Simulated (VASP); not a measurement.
# Mg3Zn7S10 (P1) in VASP: single point with PBE

Aim: the single point of Mg3Zn7S10 with PBE.

Program: VASP 6.6.1. These are calculated values, not measurements. Logs are shortened: lines on timing, memory, paths and dates and some standing lists are left out, and cuts for length are marked.

## (1) The cell of the first run

The typed cell holds 20 atoms: a = 6.360 Å, b = 6.756 Å, c = 10.356 Å, α = 108.94°, β = 89.99°, γ = 90.01°.

## (2) Single point, PBE

The input, INCAR:

```
SYSTEM = Mg3Zn7S10
PREC = Accurate ; ENCUT = 600
EDIFF = 1E-6 ; ISMEAR = 0
SIGMA = 0.1 ; LREAL = .FALSE.
LASPH = .TRUE. ; NELM = 120
ALGO = Normal ; ISIF = 2
LWAVE = .FALSE. ; LCHARG = .FALSE.
GGA = PE ; NBANDS = 91
ISYM = 0 ; GGA_COMPAT = .FALSE.
```

The input, KPOINTS:

```
Automatic mesh
0
G
  3 3 2
  0 0 0
```

The input, POSCAR:

```
Mg3Zn7S10
1.0
   -0.0005278285     -0.0003284316      6.3601939092
   -0.0059527633      6.7563088409     -0.0003471507
   -9.7919621979     -3.3697276060      0.0009896494
Mg S Zn
3 10 7
Direct
    0.0015807487      0.3296737997      0.9969627885
    0.5005870858      0.2659053223      0.2042520292
    0.5006123281      0.6672939178      0.9966284369
    0.3729700230      0.7339166336      0.7912521731
    0.3732694087      0.5424336831      0.4071394839
    0.3742446811      0.1369325782      0.5980627390
    0.3874030022      0.3189139692      0.9915512740
    0.3731079719      0.9262075000      0.2072606907
    0.8741109622      0.4642054208      0.6004697000
    0.8875104976      0.2683681868      0.2080183687
    0.8742479772      0.8649033823      0.4002723650
    0.8734852755      0.0584482530      0.7898552533
    0.8875556471      0.6794463896      0.9990875464
    0.0012168864      0.7327875473      0.7945195910
    0.0012045890      0.5374314664      0.4057251805
    1.0005036182      0.1312685085      0.5959865798
    0.0027370960      0.9336704233      0.2042400028
    0.5011364037      0.4671281787      0.5990401343
    0.5012059549      0.8687775210      0.4051941895
    0.5020385743      0.0605975655      0.7905490994
```

Potentials or basis: VASP PAW PBE potentials, release 64 (Mg, S, Zn).

On the command line:

```console
> cat potpaw_PBE.64/Mg/POTCAR potpaw_PBE.64/S/POTCAR potpaw_PBE.64/Zn/POTCAR > POTCAR
> mpirun -np 1 vasp_std > vasp.out
```

OUTCAR:

```text
SYSTEM = Mg3Zn7S10
   PREC = Accurate
   ENCUT = 600
   EDIFF = 1E-6
   ISMEAR = 0
   LREAL = .FALSE.
   LASPH = .TRUE.
   NELM = 120
   ISIF = 2
   GGA = PE
   ISYM = 0

 ion  position               nearest neighbor table
   1  0.002  0.330  0.997-   7 2.46  10 2.46  12 2.46  13 2.47
   2  0.501  0.266  0.204-   8 2.44   7 2.45   5 2.45  10 2.46
   3  0.501  0.667  0.997-   7 2.45   8 2.45   4 2.45  13 2.46
   4  0.373  0.734  0.791-  18 2.36  20 2.36  14 2.36   3 2.45
   5  0.373  0.542  0.407-  18 2.35  19 2.36  15 2.37   2 2.45
   6  0.374  0.137  0.598-  20 2.36  19 2.36  18 2.37  16 2.38
[... 12 lines left out ...]
  19  0.501  0.869  0.405-   8 2.35   5 2.36   6 2.36  11 2.37
  20  0.502  0.061  0.791-   7 2.36   4 2.36   6 2.36  12 2.36

IMPORTANT INFORMATION: All symmetrisations will be switched off!
NOSYMM: (Re-)initialisation of all symmetry stuff for point group C_1.

----------------------------------------------------------------------------------------

                                     Primitive cell

  volume of cell :     420.9022

  direct lattice vectors                    reciprocal lattice vectors
    -0.000527828 -0.000328432  6.360193909     0.000013107  0.000008090  0.157227912
    -0.005952763  6.756308841 -0.000347151    -0.050919474  0.147964948  0.000003415
    -9.791962198 -3.369727606  0.000989649    -0.102093623 -0.000089952 -0.000008477

  length of vectors
     6.360193940  6.756311472 10.355558353     0.157227913  0.156481369  0.102093663

  position of ions in fractional coordinates (direct lattice)
     0.001580749  0.329673800  0.996962788
     0.500587086  0.265905322  0.204252029
     0.500612328  0.667293918  0.996628437
     0.372970023  0.733916634  0.791252173
     0.373269409  0.542433683  0.407139484
     0.374244681  0.136932578  0.598062739
[... 12 lines left out ...]
     0.501205955  0.868777521  0.405194190
     0.502038574  0.060597565  0.790549099

  ion indices of the primitive-cell ions
   primitive index   ion index
                 1           1
                 2           2
                 3           3
                 4           4
                 5           5
                 6           6
[... 12 lines left out ...]
                19          19
                20          20

----------------------------------------------------------------------------------------

 KPOINTS: Automatic mesh

Automatic generation of k-mesh.
 Grid dimensions read from file:
 generate k-points for:    3    3    2

 Generating k-lattice:

  Cartesian coordinates                     Fractional coordinates (reciprocal lattice)
     0.000004369  0.000002697  0.052409304     0.333333333  0.000000000 -0.000000000
    -0.016973158  0.049321649  0.000001138    -0.000000000  0.333333333 -0.000000000
    -0.051046811 -0.000044976 -0.000004239     0.000000000  0.000000000  0.500000000

  Length of vectors
     0.052409304  0.052160456  0.051046831

  Shift w.r.t. Gamma in fractional coordinates (k-lattice)
     0.000000000  0.000000000  0.000000000

 Subroutine IBZKPT returns following result:
 ===========================================

 Found     10 irreducible k-points:

 Following reciprocal coordinates:
            Coordinates               Weight
  0.000000  0.000000  0.000000      1.000000
  0.333333  0.000000 -0.000000      2.000000
 -0.000000  0.333333 -0.000000      2.000000
  0.333333  0.333333 -0.000000      2.000000
 -0.333333  0.333333 -0.000000      2.000000
  0.000000  0.000000  0.500000      1.000000
  0.333333  0.000000  0.500000      2.000000
  0.000000  0.333333  0.500000      2.000000
  0.333333  0.333333  0.500000      2.000000
 -0.333333  0.333333  0.500000      2.000000
   k-points           NKPTS =     10   k-points in BZ     NKDIM =     10   number of bands    NBANDS=     91
   number of dos      NEDOS =    301   number of ions     NIONS =     20
   total plane-waves  NPLWV = 244944
   dimension x,y,z NGX =    54 NGY =   54 NGZ =   84
   dimension x,y,z NGXF=   108 NGYF=  108 NGZF=  168
   ions per type =               3  10   7
   NGX,Y,Z   is equivalent  to a cutoff of  14.11, 13.29, 13.49 a.u.
   NGXF,Y,Z  is equivalent  to a cutoff of  28.23, 26.57, 26.97 a.u.
 SYSTEM =  Mg3Zn7S10
   PREC   = accura    normal or accurate (medium, high low for compatibility)
   ISTART =      0    job   : 0-new  1-cont  2-samecut
   ICHARG =      2    charge: 1-file 2-atom 10-const
   ISPIN  =      1    spin polarized calculation?
   LNONCOLLINEAR =      F non collinear calculations
   LSORBIT =      F    spin-orbit coupling
   LASPH  =      T    aspherical Exc in radial PAW
   ENCUT  =  600.0 eV  44.10 Ry    6.64 a.u.  12.70 13.49 20.68*2*pi/ulx,y,z
   NELM   =    120;   NELMIN=  2; NELMDL= -5     # of ELM steps
   EDIFF  = 0.1E-05   stopping-criterion for ELM
   LREAL  =      F    real-space projection
   EDIFFG = 0.1E-04   stopping-criterion for IOM
   NSW    =      0    number of steps for IOM
   IBRION =     -1    ionic relax: 0-MD 1-quasi-New 2-CG
   NFREE  =      0    steps in history (QN), initial steepest desc. (CG)
   ISIF   =      2    stress and relaxation
   ISYM   =      0    0-nonsym 1-usesym 2-fastsym
   POTIM  = 0.5000    time-step for ionic-motion
   TEBEG  =    0.0;   TEEND  =   0.0 temperature during run
   PSTRESS=    0.0 pullay stress
   NELECT =     150.0000    total number of electrons
   NUPDOWN=      -1.0000    fix difference up-down
   EMIN   =  10.00;   EMAX   =-10.00  energy-range for DOS
   EFERMI =   0.00;   METHOD = LEGACY
   ISMEAR =     0;   SIGMA  =   0.10  broadening in eV -4-tet -1-fermi 0-gaus
   EFERMI_NEDOS =   21; number of points for ismear=-14 and -15
   IALGO  =     38    algorithm
   IMIX   =      4    mixing-type and parameters
     AMIX     =   0.40;   BMIX     =  1.00
     AMIX_MAG =   1.60;   BMIX_MAG =  1.00
  volume/ion in A,a.u.               =      21.05       142.02
  Fermi-wavevector in a.u.,A,eV,Ry     =   1.160677  2.193362 18.329386  1.347172
  Thomas-Fermi vector in A             =   2.297257
   LORBIT       =      0    0 simple, 1 ext, 2 COOP (PROOUT), +10 PAW based schemes
   GGA     = PE    functional components
   LHFCALC =     F    Hartree Fock is set to
   AEXX    =    0.0000 exact exchange contribution
   IVDW    =     0    specifies the selected vdW correction
   LEPSILON=     F    determine dielectric tensor
   LRPA    =     F    only Hartree local field effects (RPA)
 non-spin polarized calculation
 Gauss-broadening in eV      SIGMA  =   0.10
  energy-cutoff  :      600.00
  volume of cell :      420.90
 maximum number of plane-waves:     14086
 NGX is ok and might be reduce to    54

 number of electron     150.0000024 magnetization

 Free energy of the ion-electron system (eV)
  ---------------------------------------------------
  ext. energy  EPLUGINS =         0.00000000
  ---------------------------------------------------
  free energy    TOTEN  =       -73.26475950 eV

  energy without entropy =      -73.26475950  energy(sigma->0) =      -73.26475950

 E-fermi :   2.1177     XC(G=0):  -9.1248

 val. band max:        1.6615597436   @ k =   0.0000   0.0000   0.0000
 cond. band min:       4.0798221985   @ k =   0.0000   0.0000   0.0000
 fundamental gap:      2.4182624548
 Fermi energy:         2.1176645528

 k-point     1 :       0.0000    0.0000    0.0000
  band No.  band energies     occupation
      1     -10.8937      2.00000
      2     -10.3125      2.00000
      3     -10.1919      2.00000
      4     -10.0902      2.00000
      5     -10.0349      2.00000
      6      -9.8739      2.00000
[... 79 lines left out ...]
     86       7.2045      0.00000
     87       7.2213      0.00000

 k-point     2 :       0.3333    0.0000   -0.0000
  band No.  band energies     occupation
      1     -10.7115      2.00000
      2     -10.3080      2.00000
      3     -10.1881      2.00000
      4     -10.0873      2.00000
      5     -10.0122      2.00000
      6      -9.9317      2.00000
[... 79 lines left out ...]
     86       7.5059      0.00000
     87       7.5665      0.00000

 k-point     3 :      -0.0000    0.3333   -0.0000
  band No.  band energies     occupation
      1     -10.7245      2.00000
      2     -10.3525      2.00000
      3     -10.2733      2.00000
      4     -10.1128      2.00000
      5      -9.9915      2.00000
      6      -9.9660      2.00000
[... 79 lines left out ...]
     86       7.0733      0.00000
     87       7.1534      0.00000

 k-point     4 :       0.3333    0.3333   -0.0000
  band No.  band energies     occupation
      1     -10.5582      2.00000
      2     -10.2437      2.00000
      3     -10.1991      2.00000
      4     -10.1442      2.00000
      5     -10.0385      2.00000
      6      -9.9597      2.00000
[... 79 lines left out ...]
     86       7.2225      0.00000
     87       7.3657      0.00000

 k-point     5 :      -0.3333    0.3333   -0.0000
  band No.  band energies     occupation
      1     -10.5583      2.00000
      2     -10.2441      2.00000
      3     -10.2022      2.00000
      4     -10.1377      2.00000
      5     -10.0351      2.00000
      6      -9.9654      2.00000
[... 79 lines left out ...]
     86       7.1842      0.00000
     87       7.2659      0.00000

 k-point     6 :       0.0000    0.0000    0.5000
  band No.  band energies     occupation
      1     -10.8215      2.00000
      2     -10.5498      2.00000
      3     -10.0977      2.00000
      4     -10.0428      2.00000
      5      -9.9488      2.00000
      6      -9.8905      2.00000
[... 79 lines left out ...]
     86       7.4978      0.00000
     87       7.5552      0.00000

 k-point     7 :       0.3333    0.0000    0.5000
  band No.  band energies     occupation
      1     -10.6473      2.00000
      2     -10.3956      2.00000
      3     -10.2602      2.00000
      4     -10.0517      2.00000
      5     -10.0071      2.00000
      6      -9.9459      2.00000
[... 79 lines left out ...]
     86       7.2264      0.00000
     87       7.2852      0.00000

 k-point     8 :       0.0000    0.3333    0.5000
  band No.  band energies     occupation
      1     -10.6924      2.00000
      2     -10.4019      2.00000
      3     -10.3364      2.00000
      4     -10.0219      2.00000
      5      -9.9878      2.00000
      6      -9.9540      2.00000
[... 79 lines left out ...]
     86       6.9353      0.00000
     87       7.1613      0.00000

 k-point     9 :       0.3333    0.3333    0.5000
  band No.  band energies     occupation
      1     -10.5304      2.00000
      2     -10.2730      2.00000
      3     -10.2295      2.00000
      4     -10.1593      2.00000
      5      -9.9972      2.00000
      6      -9.9760      2.00000
[... 79 lines left out ...]
     86       7.2339      0.00000
     87       7.3356      0.00000

 k-point    10 :      -0.3333    0.3333    0.5000
  band No.  band energies     occupation
      1     -10.5307      2.00000
      2     -10.2707      2.00000
      3     -10.2313      2.00000
      4     -10.1587      2.00000
      5     -10.0007      2.00000
      6      -9.9617      2.00000
[... 79 lines left out ...]
     86       7.2388      0.00000
     87       7.2654      0.00000
 [bands above 87 left out]

------------------------ aborting loop because EDIFF is reached ----------------------------------------

  FORCE on cell =-STRESS in cart. coord.  units (eV):
  Direction    XX          YY          ZZ          XY          YZ          ZX
  --------------------------------------------------------------------------------------
  -------------------------------------------------------------------------------------
  Total        0.0804265      0.0423891      0.1153701      0.1088563     -0.0100774      0.0073460
  in kB        0.3061459      0.1613556      0.4391600      0.4143648     -0.0383598      0.0279629
  external PRESSURE =       0.3022205 kB  Pullay stress =       0.0000000 kB

 VOLUME and BASIS-vectors are now :
 -----------------------------------------------------------------------------
  energy-cutoff  :      600.00
  volume of cell :      420.90
      direct lattice vectors                 reciprocal lattice vectors
    -0.000527828 -0.000328432  6.360193909     0.000013107  0.000008090  0.157227912
    -0.005952763  6.756308841 -0.000347151    -0.050919474  0.147964948  0.000003415
    -9.791962198 -3.369727606  0.000989649    -0.102093623 -0.000089952 -0.000008477

 POSITION                                       TOTAL-FORCE (eV/Angst)
 -----------------------------------------------------------------------------------
     -9.76419     -1.13212      0.01093         0.001351      0.018596      0.001555
     -2.00188      1.10810      3.18394        -0.001223     -0.005668     -0.001395
     -9.76318      1.14991      3.18475         0.002148     -0.017614      0.003957
     -7.75248      2.29214      2.37269        -0.020500      0.001432      0.005805
     -3.99012      2.29278      2.37428         0.020615      0.003707     -0.001695
     -5.85722     -1.09027      2.38081         0.000802      0.004521     -0.003684
[... 12 lines left out ...]
     -3.97308      4.50417      3.18787        -0.004096     -0.001830     -0.002516
     -7.74165     -2.25468      3.19382         0.008929     -0.009577     -0.011498
 -----------------------------------------------------------------------------------
    total drift:                               -0.000489     -0.001366     -0.005682

  FREE ENERGIE OF THE ION-ELECTRON SYSTEM (eV)
  ---------------------------------------------------
  free  energy   TOTEN  =       -73.2647594968 eV

  energy  without entropy=      -73.2647594968  energy(sigma->0) =      -73.26475950
```

Wall time 15 min (1 thread of Oxide Virtual Turin-like, shared host); peak memory 0.7 GiB.

What came out:

```yaml
Free_energy: -73.2648 eV
Pressure: 0.0 GPa
Largest_force: 0.032 eV/Å
Band_gap_on_the_k_mesh: 2.42 eV
```

Forces on the atoms (eV/Å):
```
Mg   0.001  0.019  0.002
Mg  -0.001 -0.006 -0.001
Mg   0.002 -0.018  0.004
S   -0.021  0.001  0.006
S    0.021  0.004 -0.002
S    0.001  0.005 -0.004
S   -0.026  0.018 -0.007
S    0.012  0.018  0.012
S   -0.002 -0.004  0.010
S    0.013 -0.003 -0.014
S   -0.001 -0.002  0.002
S   -0.016 -0.003  0.007
S    0.007 -0.023 -0.015
Zn  -0.002  0.000  0.005
Zn  -0.002 -0.001  0.008
Zn   0.021  0.002  0.014
Zn   0.000  0.010 -0.002
Zn  -0.012 -0.007 -0.010
Zn  -0.004 -0.002 -0.003
Zn   0.009 -0.010 -0.011
```

Levels at points of the mesh, in eV from the valence-band top:
```tsv
k point	band 71	band 72	band 73	band 74	band 75	band 76	band 77	band 78	band 79	band 80
(0.00, 0.00, 0.00)	-0.76	-0.74	-0.03	-0.03	0.00	2.42	3.48	4.62	4.77	4.81
(0.00, 0.00, 0.50)	-0.73	-0.42	-0.39	-0.14	-0.12	3.40	3.70	3.98	4.27	4.51
```
